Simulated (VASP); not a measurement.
# WC in VASP: single point with PBE

Aim: the single point of WC with PBE.

All numbers are computed with VASP 6.6.1; they aren't measurements. Logs are shortened: lines on timing, memory, paths and dates and some standing lists are left out, and cuts for length are marked.

## 1. The cell of the first run

The typed cell holds 4 atoms: a = 2.843 Å, b = 2.922 Å, c = 5.067 Å, α = 90.01°, β = 90.00°, γ = 89.99°.

## 2. Single point, PBE

INCAR

```
ALGO = Normal ; EDIFF = 1E-6
ENCUT = 1300 ; GGA = PE
GGA_COMPAT = F ; ISIF = 2
ISMEAR = 0 ; LASPH = T
LCHARG = F ; LREAL = F
LWAVE = F ; NBANDS = 26
NELM = 120 ; PREC = Accurate
SIGMA = 0.2
```

KPOINTS

```
k-points
0
Gamma
  8 8 4
```

POSCAR

```
WC
1.0
    0.0001408292     -0.0000983075      2.8431457134
    2.9218884779     -0.0002506454      0.0001235170
   -0.0004183806      5.0671015739     -0.0001145983
W C
2 2
Direct
    1.0000097231      0.4999913799      0.4999719143
    0.0000230970     -0.0000362439     -0.0000286931
    0.4999588874      0.5000634668      0.1666962459
    0.5000082925      0.9999813972      0.6666938662
```

Potentials or basis: VASP PAW PBE potentials, release 64 (W_sv, C_h).

Run with:

```bash
$ cat potpaw_PBE.64/W_sv/POTCAR potpaw_PBE.64/C_h/POTCAR > POTCAR
$ mpirun -np 1 vasp_std > vasp.out
```

OUTCAR:

```text
EDIFF = 1E-6
   ENCUT = 1300
   GGA = PE
   ISIF = 2
   ISMEAR = 0
   LASPH = T
   LREAL = F
   NELM = 120
   PREC = Accurate

 ion  position               nearest neighbor table
   1  0.000  0.500  0.500-   4 2.21   4 2.21   4 2.21   4 2.21   3 2.21   3 2.21   2 2.92   2 2.92
                             2 2.92   2 2.92
   2  0.000  1.000  1.000-   3 2.21   3 2.21   3 2.21   3 2.21   4 2.21   4 2.21   1 2.92   1 2.92
                             1 2.92   1 2.92
   3  0.500  0.500  0.167-   2 2.21   2 2.21   2 2.21   2 2.21   1 2.21   1 2.21
   4  0.500  1.000  0.667-   1 2.21   1 2.21   1 2.21   1 2.21   2 2.21   2 2.21

  LATTYP: Found a triclinic cell.
 ALAT       =     4.0770620930
 B/A-ratio  =     0.6973515865
 C/A-ratio  =     1.8969624605
 COS(alpha) =     0.0000318962
 COS(beta)  =     0.5414499567
 COS(gamma) =     0.6974173827

  Lattice vectors:

 A1 = (  -2.9220293071,   0.0003489529,  -2.8432692304)
 A2 = (  -0.0001408292,   0.0000983075,  -2.8431457134)
 A3 = (  -5.8433585752,  -5.0666002831,  -0.0001324357)

Analysis of symmetry for initial positions (statically):
=====================================================================
 Subroutine PRICEL returns:
 Original cell was already a primitive cell.

 Routine SETGRP: Setting up the symmetry group for a
 triclinic supercell.

 Subroutine GETGRP returns: Found  1 space group operations
 (whereof  1 operations were pure point group operations)
 out of a pool of  2 trial point group operations.

The static configuration has the point symmetry C_1 .

Analysis of symmetry for dynamics (positions and initial velocities):
=====================================================================
 Subroutine PRICEL returns:
 Original cell was already a primitive cell.

 Routine SETGRP: Setting up the symmetry group for a
 triclinic supercell.

 Subroutine GETGRP returns: Found  1 space group operations
 (whereof  1 operations were pure point group operations)
 out of a pool of  2 trial point group operations.

The dynamic configuration has the point symmetry C_1 .

 Subroutine INISYM returns: Found  1 space group operations
 (whereof  1 operations are pure point group operations),
 and found     1 'primitive' translations

----------------------------------------------------------------------------------------

                                     Primitive cell

  volume of cell :      42.0942

  direct lattice vectors                    reciprocal lattice vectors
     0.000140829 -0.000098308  2.843145713    -0.000014868  0.000007953  0.351723093
     2.921888478 -0.000250645  0.000123517     0.342244414  0.000028258 -0.000016951
    -0.000418381  5.067101574 -0.000114598     0.000016929  0.197351483  0.000006823

  length of vectors
     2.843145719  2.921888491  5.067101592     0.351723093  0.342244415  0.197351483

  position of ions in fractional coordinates (direct lattice)
     0.000009723  0.499991380  0.499971914
     0.000023097  0.999963756  0.999971307
     0.499958887  0.500063467  0.166696246
     0.500008292  0.999981397  0.666693866

  ion indices of the primitive-cell ions
   primitive index   ion index
                 1           1
                 2           2
                 3           3
                 4           4

----------------------------------------------------------------------------------------

 KPOINTS: k-points

Automatic generation of k-mesh.
 Grid dimensions read from file:
 generate k-points for:    8    8    4

 Generating k-lattice:

  Cartesian coordinates                     Fractional coordinates (reciprocal lattice)
    -0.000001858  0.000000994  0.043965387     0.125000000  0.000000000 -0.000000000
     0.042780552  0.000003532 -0.000002119     0.000000000  0.125000000 -0.000000000
     0.000004232  0.049337871  0.000001706     0.000000000  0.000000000  0.250000000

  Length of vectors
     0.043965387  0.042780552  0.049337871

  Shift w.r.t. Gamma in fractional coordinates (k-lattice)
     0.000000000  0.000000000  0.000000000

 Subroutine IBZKPT returns following result:
 ===========================================

 Found    132 irreducible k-points:

 Following reciprocal coordinates:
            Coordinates               Weight
  0.000000  0.000000  0.000000      1.000000
  0.125000  0.000000  0.000000      2.000000
  0.250000  0.000000  0.000000      2.000000
  0.375000 -0.000000  0.000000      2.000000
  0.500000  0.000000  0.000000      1.000000
  0.000000  0.125000 -0.000000      2.000000
[... 16 lines left out ...]
  0.125000  0.375000  0.000000      2.000000
  0.250000  0.375000  0.000000      2.000000
 [... further k-points ...]
   k-points           NKPTS =    132   k-points in BZ     NKDIM =    132   number of bands    NBANDS=     26
   number of dos      NEDOS =    301   number of ions     NIONS =      4
   total plane-waves  NPLWV =  77760
   dimension x,y,z NGX =    36 NGY =   36 NGZ =   60
   dimension x,y,z NGXF=    72 NGYF=   72 NGZF=  120
   ions per type =               2   2
   NGX,Y,Z   is equivalent  to a cutoff of  21.05, 20.48, 19.69 a.u.
   NGXF,Y,Z  is equivalent  to a cutoff of  42.10, 40.97, 39.37 a.u.
 SYSTEM =  unknown system
   PREC   = accura    normal or accurate (medium, high low for compatibility)
   ISTART =      0    job   : 0-new  1-cont  2-samecut
   ICHARG =      2    charge: 1-file 2-atom 10-const
   ISPIN  =      1    spin polarized calculation?
   LNONCOLLINEAR =      F non collinear calculations
   LSORBIT =      F    spin-orbit coupling
   LASPH  =      T    aspherical Exc in radial PAW
   ENCUT  = 1300.0 eV  95.55 Ry    9.77 a.u.   8.36  8.59 14.90*2*pi/ulx,y,z
   NELM   =    120;   NELMIN=  2; NELMDL= -5     # of ELM steps
   EDIFF  = 0.1E-05   stopping-criterion for ELM
   LREAL  =      F    real-space projection
   EDIFFG = 0.1E-04   stopping-criterion for IOM
   NSW    =      0    number of steps for IOM
   IBRION =     -1    ionic relax: 0-MD 1-quasi-New 2-CG
   NFREE  =      0    steps in history (QN), initial steepest desc. (CG)
   ISIF   =      2    stress and relaxation
   ISYM   =      2    0-nonsym 1-usesym 2-fastsym
   POTIM  = 0.5000    time-step for ionic-motion
   TEBEG  =    0.0;   TEEND  =   0.0 temperature during run
   PSTRESS=    0.0 pullay stress
   NELECT =      36.0000    total number of electrons
   NUPDOWN=      -1.0000    fix difference up-down
   EMIN   =  10.00;   EMAX   =-10.00  energy-range for DOS
   EFERMI =   0.00;   METHOD = LEGACY
   ISMEAR =     0;   SIGMA  =   0.20  broadening in eV -4-tet -1-fermi 0-gaus
   EFERMI_NEDOS =   21; number of points for ismear=-14 and -15
   IALGO  =     38    algorithm
   IMIX   =      4    mixing-type and parameters
     AMIX     =   0.40;   BMIX     =  1.00
     AMIX_MAG =   1.60;   BMIX_MAG =  1.00
  volume/ion in A,a.u.               =      10.52        71.02
  Fermi-wavevector in a.u.,A,eV,Ry     =   1.553942  2.936525 32.854485  2.414737
  Thomas-Fermi vector in A             =   2.658100
   LORBIT       =      0    0 simple, 1 ext, 2 COOP (PROOUT), +10 PAW based schemes
   GGA     = PE    functional components
   LHFCALC =     F    Hartree Fock is set to
   AEXX    =    0.0000 exact exchange contribution
   IVDW    =     0    specifies the selected vdW correction
   LEPSILON=     F    determine dielectric tensor
   LRPA    =     F    only Hartree local field effects (RPA)
 non-spin polarized calculation
 Gauss-broadening in eV      SIGMA  =   0.20
  energy-cutoff  :     1300.00
  volume of cell :       42.09
 maximum number of plane-waves:      4516
 NGX is ok and might be reduce to    36

 number of electron      36.0000001 magnetization

 Free energy of the ion-electron system (eV)
  ---------------------------------------------------
  ext. energy  EPLUGINS =         0.00000000
  ---------------------------------------------------
  free energy    TOTEN  =       -44.92512417 eV

  energy without entropy =      -44.91552270  energy(sigma->0) =      -44.92032343

 E-fermi :  11.2671     XC(G=0): -13.7546

 val. band max:       11.2084905901   @ k =   0.3750   0.0000   0.2500
 cond. band min:      11.3195378678   @ k =   0.0000   0.0000   0.0000
 fundamental gap:      0.1110472777
 Fermi energy:        11.2670633022

 k-point     1 :       0.0000    0.0000    0.0000
  band No.  band energies     occupation
      1     -62.8235      2.00000
      2     -62.7700      2.00000
      3     -27.4734      2.00000
      4     -26.8870      2.00000
      5     -26.8020      2.00000
      6     -26.7108      2.00000
[... 18 lines left out ...]
     25      16.7708      0.00000
     26      17.4591      0.00000

 k-point     2 :       0.1250    0.0000    0.0000
  band No.  band energies     occupation
      1     -62.8177      2.00000
      2     -62.7644      2.00000
      3     -27.4577      2.00000
      4     -26.9123      2.00000
      5     -26.8758      2.00000
      6     -26.7996      2.00000
[... 18 lines left out ...]
     25      17.2888      0.00000
     26      17.6688      0.00000

 k-point     3 :       0.2500    0.0000    0.0000
  band No.  band energies     occupation
      1     -62.8038      2.00000
      2     -62.7509      2.00000
      3     -27.4193      2.00000
      4     -27.1710      2.00000
      5     -27.0378      2.00000
      6     -26.8487      2.00000
[... 18 lines left out ...]
     25      17.5892      0.00000
     26      17.6298      0.00000

 k-point     4 :       0.3750   -0.0000    0.0000
  band No.  band energies     occupation
      1     -62.7898      2.00000
      2     -62.7374      2.00000
      3     -27.4202      2.00000
      4     -27.3806      2.00000
      5     -27.2683      2.00000
      6     -26.8215      2.00000
[... 18 lines left out ...]
     25      17.7913      0.00000
     26      19.3770      0.00000
[... 496 lines left out ...]
      1     -62.7839      2.00000
      2     -62.7634      2.00000
      3     -27.2962      2.00000
      4     -27.2257      2.00000
      5     -27.1894      2.00000
      6     -26.9011      2.00000
[... 18 lines left out ...]
     25      18.2453      0.00000
     26      20.1758      0.00000

 k-point    23 :       0.1250    0.3750    0.0000
  band No.  band energies     occupation
      1     -62.7783      2.00000
      2     -62.7578      2.00000
      3     -27.2818      2.00000
      4     -27.2121      2.00000
      5     -27.1758      2.00000
      6     -26.8898      2.00000
[... 18 lines left out ...]
     25      17.8924      0.00000
     26      19.7734      0.00000

 k-point    24 :       0.2500    0.3750    0.0000
  band No.  band energies     occupation
      1     -62.7647      2.00000
      2     -62.7444      2.00000
      3     -27.2467      2.00000
      4     -27.1802      2.00000
      5     -27.1427      2.00000
      6     -27.0708      2.00000
[... 18 lines left out ...]
     25      18.5980      0.00000
     26      19.0124      0.00000

 [... further k-points ...]

------------------------ aborting loop because EDIFF is reached ----------------------------------------

  FORCE on cell =-STRESS in cart. coord.  units (eV):
  Direction    XX          YY          ZZ          XY          YZ          ZX
  --------------------------------------------------------------------------------------
  -------------------------------------------------------------------------------------
  Total        0.3018018      0.1937783      0.3464722      0.0133109      0.0025592     -0.0072023
  in kB       11.4870908      7.3755310     13.1873234      0.5066363      0.0974078     -0.2741310
  external PRESSURE =      10.6833151 kB  Pullay stress =       0.0000000 kB

 VOLUME and BASIS-vectors are now :
 -----------------------------------------------------------------------------
  energy-cutoff  :     1300.00
  volume of cell :       42.09
      direct lattice vectors                 reciprocal lattice vectors
     0.000140829 -0.000098308  2.843145713    -0.000014868  0.000007953  0.351723093
     2.921888478 -0.000250645  0.000123517     0.342244414  0.000028258 -0.000016951
    -0.000418381  5.067101574 -0.000114598     0.000016929  0.197351483  0.000006823

 POSITION                                       TOTAL-FORCE (eV/Angst)
 -----------------------------------------------------------------------------------
      1.46071      2.53328      0.00003        -0.000603      0.007537     -0.000370
      2.92136      5.06671      0.00007         0.003100      0.007631     -0.002120
      1.46113      0.84449      1.42150        -0.003414     -0.007732      0.002563
      2.92163      3.37791      1.42164         0.000916     -0.007436     -0.000073
 -----------------------------------------------------------------------------------
    total drift:                                0.000002      0.000004     -0.000002

  FREE ENERGIE OF THE ION-ELECTRON SYSTEM (eV)
  ---------------------------------------------------
  free  energy   TOTEN  =       -44.9251241666 eV

  energy  without entropy=      -44.9155226989  energy(sigma->0) =      -44.92032343
```

Wall time 6.2 min (1 thread of Intel Xeon Platinum 8259CL at 2.50GHz (Skylake/Cascade Lake), shared host); peak memory 0.61 GiB.

Results:

| Item | Value |
| --- | --- |
| Free energy | -44.9251 eV |
| Pressure | 1.1 GPa |
| Largest force | 0.009 eV/Å |
| Band gap on the k mesh | zero (bands 18 and 19 overlap by 0.88 eV) |

Forces on the atoms (eV/Å):
```
W   -0.001  0.008  0.000
W    0.003  0.008 -0.002
C   -0.003 -0.008  0.003
C    0.001 -0.007  0.000
```

Stress tensor (GPa, compression positive):
```
 1.15  0.05 -0.03
 0.05  0.74  0.01
-0.03  0.01  1.32
```

Caveat: spin-orbit coupling is left out, which moves the levels of the heavy elements.

The gap in the log of VASP goes by the Fermi energy; the results here count the filled bands.